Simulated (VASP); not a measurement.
# Be (P6_3/mmc) in VASP: single point with PBE

Aim: the single point of Be with PBE.

Program: VASP 6.6.1. These are calculated values, not measurements. Logs are shortened: lines on timing, memory, paths and dates and some standing lists are left out, and cuts for length are marked.

### 1 The cell of the first run

The structure is hexagonal, space group P6_3/mmc (No. 194). Conventional cell: a = 2.210 Å, b = 2.210 Å, c = 4.103 Å, α = 90.00°, β = 90.00°, γ = 120.00°. Be (site symmetry -6m2) has 12 Be at 2.21 to 2.42 Å within 2.9 Å.

### 2 Single point, PBE

Contents of POSCAR:

```
Be
1.0
    2.2103990000      0.0000000000      0.0000000000
   -1.1052000000      1.9142640000      0.0000000000
    0.0000000000      0.0000000000      4.1032940000
Be
2
Direct
    0.3333300000      0.6666700000      0.2500000000
    0.6666600000      0.3333300000      0.7500000000
```

Contents of INCAR.step1:

```
SYSTEM = Be
  ALGO = Normal
  EDIFF = 1E-6
  ENCUT = 520
  GGA = PE
  GGA_COMPAT = .FALSE.
  ISIF = 2
  ISMEAR = 0
  LASPH = .TRUE.
  LCHARG = .TRUE.
  LORBIT = 11
  LREAL = .FALSE.
  LWAVE = .FALSE.
  NBANDS = 9
  NEDOS = 2001
  NELM = 120
  PREC = Accurate
  SIGMA = 0.0285
```

Contents of KPOINTS.step1:

```
k-points
0
G
  13 13 6
  0 0 0
```

Contents of INCAR.step2:

```
SYSTEM = Be
  ALGO = Normal
  EDIFF = 1E-6
  ENCUT = 520
  GGA = PE
  GGA_COMPAT = .FALSE.
  ICHARG = 11
  ISIF = 2
  ISMEAR = -5
  LASPH = .TRUE.
  LCHARG = .FALSE.
  LORBIT = 10
  LREAL = .FALSE.
  LWAVE = .FALSE.
  NEDOS = 1001
  NELM = 120
  PREC = Accurate
  SIGMA = 0.0285
```

Contents of KPOINTS.step2:

```
k-points
0
G
  20 20 9
  0 0 0
```

Potentials or basis: VASP PAW PBE potentials, release 64 (Be).

Launch:

```console
cat potpaw_PBE.64/Be/POTCAR > POTCAR
cp INCAR.step1 INCAR
cp KPOINTS.step1 KPOINTS
mpirun -np 1 vasp_std > vasp.out
cp INCAR.step2 INCAR
cp KPOINTS.step2 KPOINTS
mpirun -np 1 vasp_std > vasp.out
```

OUTCAR:

```text
SYSTEM = Be
   EDIFF = 1E-6
   ENCUT = 520
   GGA = PE
   ICHARG = 11
   ISIF = 2
   ISMEAR = -5
   LASPH = .TRUE.
   LORBIT = 10
   LREAL = .FALSE.
   NELM = 120
   PREC = Accurate

 ion  position               nearest neighbor table
   1  0.333  0.667  0.250-
   2  0.667  0.333  0.750-

  LATTYP: Found a hexagonal cell.
 ALAT       =     2.2103990000
 C/A-ratio  =     1.8563589651

  Lattice vectors:

 A1 = (   2.2103990000,   0.0000000000,   0.0000000000)
 A2 = (  -1.1052000000,   1.9142640000,   0.0000000000)
 A3 = (   0.0000000000,   0.0000000000,   4.1032940000)

Analysis of symmetry for initial positions (statically):
=====================================================================
 Subroutine PRICEL returns:
 Original cell was already a primitive cell.

 Routine SETGRP: Setting up the symmetry group for a
 hexagonal supercell.

 Subroutine GETGRP returns: Found  8 space group operations
 (whereof  2 operations were pure point group operations)
 out of a pool of 24 trial point group operations.

The static configuration has the point symmetry C_2 .
 The point group associated with its full space group is D_2h.

Analysis of symmetry for dynamics (positions and initial velocities):
=====================================================================
 Subroutine PRICEL returns:
 Original cell was already a primitive cell.

 Routine SETGRP: Setting up the symmetry group for a
 hexagonal supercell.

 Subroutine GETGRP returns: Found  8 space group operations
 (whereof  2 operations were pure point group operations)
 out of a pool of 24 trial point group operations.

The dynamic configuration has the point symmetry C_2 .
 The point group associated with its full space group is D_2h.

 Subroutine INISYM returns: Found  8 space group operations
 (whereof  2 operations are pure point group operations),
 and found     1 'primitive' translations

----------------------------------------------------------------------------------------

                                     Primitive cell

  volume of cell :      17.3622

  direct lattice vectors                    reciprocal lattice vectors
     2.210399000  0.000000000  0.000000000     0.452407009  0.261197111  0.000000000
    -1.105200000  1.914264000  0.000000000     0.000000000  0.522393985  0.000000000
     0.000000000  0.000000000  4.103294000     0.000000000  0.000000000  0.243706642

  length of vectors
     2.210399000  2.210401254  4.103294000     0.522394518  0.522393985  0.243706642

  position of ions in fractional coordinates (direct lattice)
     0.333330000  0.666670000  0.250000000
     0.666660000  0.333330000  0.750000000

  ion indices of the primitive-cell ions
   primitive index   ion index
                 1           1
                 2           2

----------------------------------------------------------------------------------------

 KPOINTS: k-points

Automatic generation of k-mesh.
 Grid dimensions read from file:
 generate k-points for:   20   20    9

 Generating k-lattice:

  Cartesian coordinates                     Fractional coordinates (reciprocal lattice)
     0.022620350  0.013059856  0.000000000     0.050000000  0.000000000  0.000000000
     0.000000000  0.026119699  0.000000000     0.000000000  0.050000000  0.000000000
     0.000000000  0.000000000  0.027078516     0.000000000  0.000000000  0.111111111

  Length of vectors
     0.026119726  0.026119699  0.027078516

  Shift w.r.t. Gamma in fractional coordinates (k-lattice)
     0.000000000  0.000000000  0.000000000

 TETIRR: Found   8690 inequivalent tetrahedra from    21600

 Subroutine IBZKPT returns following result:
 ===========================================

 Found    555 irreducible k-points:

 Following reciprocal coordinates:
            Coordinates               Weight
  0.000000  0.000000  0.000000      1.000000
  0.050000  0.000000  0.000000      4.000000
  0.000000  0.050000  0.000000      2.000000
  0.100000  0.000000  0.000000      4.000000
  0.000000  0.100000  0.000000      2.000000
  0.150000  0.000000  0.000000      4.000000
[... 16 lines left out ...]
 -0.100000  0.050000  0.000000      2.000000
  0.100000  0.050000  0.000000      4.000000
 [... further k-points ...]
   k-points           NKPTS =    555   k-points in BZ     NKDIM =    555   number of bands    NBANDS=      6
   number of dos      NEDOS =   1001   number of ions     NIONS =      2
   total plane-waves  NPLWV =   8192
   dimension x,y,z NGX =    16 NGY =   16 NGZ =   32
   dimension x,y,z NGXF=    32 NGYF=   32 NGZF=   64
   ions per type =               2
   NGX,Y,Z   is equivalent  to a cutoff of  12.03, 12.03, 12.96 a.u.
   NGXF,Y,Z  is equivalent  to a cutoff of  24.07, 24.07, 25.93 a.u.
 SYSTEM =  Be
   PREC   = accura    normal or accurate (medium, high low for compatibility)
   ISTART =      0    job   : 0-new  1-cont  2-samecut
   ICHARG =     11    charge: 1-file 2-atom 10-const
   ISPIN  =      1    spin polarized calculation?
   LNONCOLLINEAR =      F non collinear calculations
   LSORBIT =      F    spin-orbit coupling
   LASPH  =      T    aspherical Exc in radial PAW
   ENCUT  =  520.0 eV  38.22 Ry    6.18 a.u.   4.11  4.11  7.63*2*pi/ulx,y,z
   NELM   =    120;   NELMIN=  2; NELMDL=  0     # of ELM steps
   EDIFF  = 0.1E-05   stopping-criterion for ELM
   LREAL  =      F    real-space projection
   EDIFFG = 0.1E-04   stopping-criterion for IOM
   NSW    =      0    number of steps for IOM
   IBRION =     -1    ionic relax: 0-MD 1-quasi-New 2-CG
   NFREE  =      0    steps in history (QN), initial steepest desc. (CG)
   ISIF   =      2    stress and relaxation
   ISYM   =      2    0-nonsym 1-usesym 2-fastsym
   POTIM  = 0.5000    time-step for ionic-motion
   TEBEG  =    0.0;   TEEND  =   0.0 temperature during run
   PSTRESS=    0.0 pullay stress
   NELECT =       4.0000    total number of electrons
   NUPDOWN=      -1.0000    fix difference up-down
   EMIN   =  10.00;   EMAX   =-10.00  energy-range for DOS
   EFERMI =   0.00;   METHOD = LEGACY
   ISMEAR =    -5;   SIGMA  =   0.03  broadening in eV -4-tet -1-fermi 0-gaus
   EFERMI_NEDOS =   21; number of points for ismear=-14 and -15
   IALGO  =     38    algorithm
   IMIX   =      4    mixing-type and parameters
     AMIX     =   0.40;   BMIX     =  1.00
     AMIX_MAG =   1.60;   BMIX_MAG =  1.00
  volume/ion in A,a.u.               =       8.68        58.58
  Fermi-wavevector in a.u.,A,eV,Ry     =   1.003598  1.896525 13.703909  1.007209
  Thomas-Fermi vector in A             =   2.136160
   LORBIT       =     10    0 simple, 1 ext, 2 COOP (PROOUT), +10 PAW based schemes
   GGA     = PE    functional components
   LHFCALC =     F    Hartree Fock is set to
   AEXX    =    0.0000 exact exchange contribution
   IVDW    =     0    specifies the selected vdW correction
   LEPSILON=     F    determine dielectric tensor
   LRPA    =     F    only Hartree local field effects (RPA)
 non-spin polarized calculation
 Fermi weights with tetrahedron method with Bloechl corrections
  energy-cutoff  :      520.00
  volume of cell :       17.36
 maximum number of plane-waves:       479

 number of electron       4.0000000 magnetization

 Free energy of the ion-electron system (eV)
  ---------------------------------------------------
  ext. energy  EPLUGINS =         0.00000000
  ---------------------------------------------------
  free energy    TOTEN  =        -7.28359402 eV

  energy without entropy =       -7.28359402  energy(sigma->0) =       -7.28359402

 E-fermi :   5.8011     XC(G=0): -10.2955

 val. band max:        6.0021493383   @ k =   0.3000   0.1000   0.0000
 cond. band min:       5.5969026845   @ k =   0.1500   0.1500   0.0000
 fundamental gap:     -0.4052466539
 Fermi energy:         5.8010967443

 k-point     1 :       0.0000    0.0000    0.0000
  band No.  band energies     occupation
      1      -4.5540      2.00000
      2       0.9829      2.00000
      3       4.5458      2.00000
      4      21.1285      0.00000
      5      24.2788      0.00000
      6      24.2790      0.00000

 k-point     2 :       0.0500    0.0000    0.0000
  band No.  band energies     occupation
      1      -4.4772      2.00000
      2       1.0825      2.00000
      3       4.5870      2.00000
      4      21.1742      0.00000
      5      23.6398      0.00000
      6      23.8247      0.00000

 k-point     3 :       0.0000    0.0500    0.0000
  band No.  band energies     occupation
      1      -4.4772      2.00000
      2       1.0825      2.00000
      3       4.5870      2.00000
      4      21.1742      0.00000
      5      23.6398      0.00000
      6      23.8248      0.00000

 k-point     4 :       0.1000    0.0000    0.0000
  band No.  band energies     occupation
      1      -4.2467      2.00000
      2       1.3812      2.00000
      3       4.7096      2.00000
      4      21.2944      0.00000
      5      21.9823      0.00000
      6      22.8644      0.00000

 k-point     5 :       0.0000    0.1000    0.0000
  band No.  band energies     occupation
      1      -4.2467      2.00000
      2       1.3812      2.00000
      3       4.7096      2.00000
      4      21.2944      0.00000
      5      21.9823      0.00000
      6      22.8646      0.00000
[... 136 lines left out ...]
 k-point    21 :       0.0000    0.5000    0.0000
  band No.  band energies     occupation
      1       2.1092      2.00000
      2       3.8031      2.00000
      3       9.7502      0.00000
      4      10.9585      0.00000
      5      12.1294      0.00000
      6      14.5055      0.00000

 k-point    22 :       0.0500    0.0500    0.0000
  band No.  band energies     occupation
      1      -4.3236      2.00000
      2       1.2817      2.00000
      3       4.6690      2.00000
      4      21.2575      0.00000
      5      22.7858      0.00000
      6      22.8066      0.00000

 k-point    23 :      -0.1000    0.0500    0.0000
  band No.  band energies     occupation
      1      -4.3236      2.00000
      2       1.2817      2.00000
      3       4.6690      2.00000
      4      21.2575      0.00000
      5      22.7857      0.00000
      6      22.8066      0.00000

 k-point    24 :       0.1000    0.0500    0.0000
  band No.  band energies     occupation
      1      -4.0163      2.00000
      2       1.6795      2.00000
      3       4.8308      2.03083
      4      20.9039      0.00000
      5      21.3873      0.00000
      6      21.7553      0.00000

 [... further k-points ...]

------------------------ aborting loop because EDIFF is reached ----------------------------------------

  FORCE on cell =-STRESS in cart. coord.  units (eV):
  Direction    XX          YY          ZZ          XY          YZ          ZX
  --------------------------------------------------------------------------------------
  -------------------------------------------------------------------------------------
  Total        0.3870462      0.3871487     -2.6847995     -0.0000001     -0.0000000      0.0000000
  in kB       35.7164459     35.7259060   -247.7520741     -0.0000093     -0.0000000      0.0000000
  external PRESSURE =     -58.7699074 kB  Pullay stress =       0.0000000 kB

 VOLUME and BASIS-vectors are now :
 -----------------------------------------------------------------------------
  energy-cutoff  :      520.00
  volume of cell :       17.36
      direct lattice vectors                 reciprocal lattice vectors
     2.210399000  0.000000000  0.000000000     0.452407009  0.261197111  0.000000000
    -1.105200000  1.914264000  0.000000000     0.000000000  0.522393985  0.000000000
     0.000000000  0.000000000  4.103294000     0.000000000  0.000000000  0.243706642

 POSITION                                       TOTAL-FORCE (eV/Angst)
 -----------------------------------------------------------------------------------
     -0.00001      1.27618      1.02582        -0.000000      0.000019     -0.000000
      1.10519      0.63808      3.07747         0.000000     -0.000019      0.000000
 -----------------------------------------------------------------------------------
    total drift:                                0.000000      0.000000      0.000000

  FREE ENERGIE OF THE ION-ELECTRON SYSTEM (eV)
  ---------------------------------------------------
  free  energy   TOTEN  =        -7.2835940249 eV

  energy  without entropy=       -7.2835940249  energy(sigma->0) =       -7.28359402

 total charge

# of ion       s       p       d       tot
------------------------------------------
    1        0.401   0.693   0.000   1.093
    2        0.401   0.693   0.000   1.093
--------------------------------------------------
tot          0.801   1.386   0.000   2.187
```

Wall time 37 s (1 thread of Intel Xeon 8481C, shared host); peak memory 0.16 GiB.

What came out:

```
Valence electrons inside the program's atomic spheres : Be 1.09
```

Levels at points of the mesh, in eV from the Fermi level:
```
           k point  band 1  band 2  band 3  band 4  band 5  band 6
(0.00, 0.00, 0.00)  -10.36   -4.82   -1.26   15.33   18.48   18.48
(0.50, 0.00, 0.00)   -3.69   -2.00    3.95    5.16    6.33    8.70
(0.00, 0.50, 0.00)   -3.69   -2.00    3.95    5.16    6.33    8.70
```
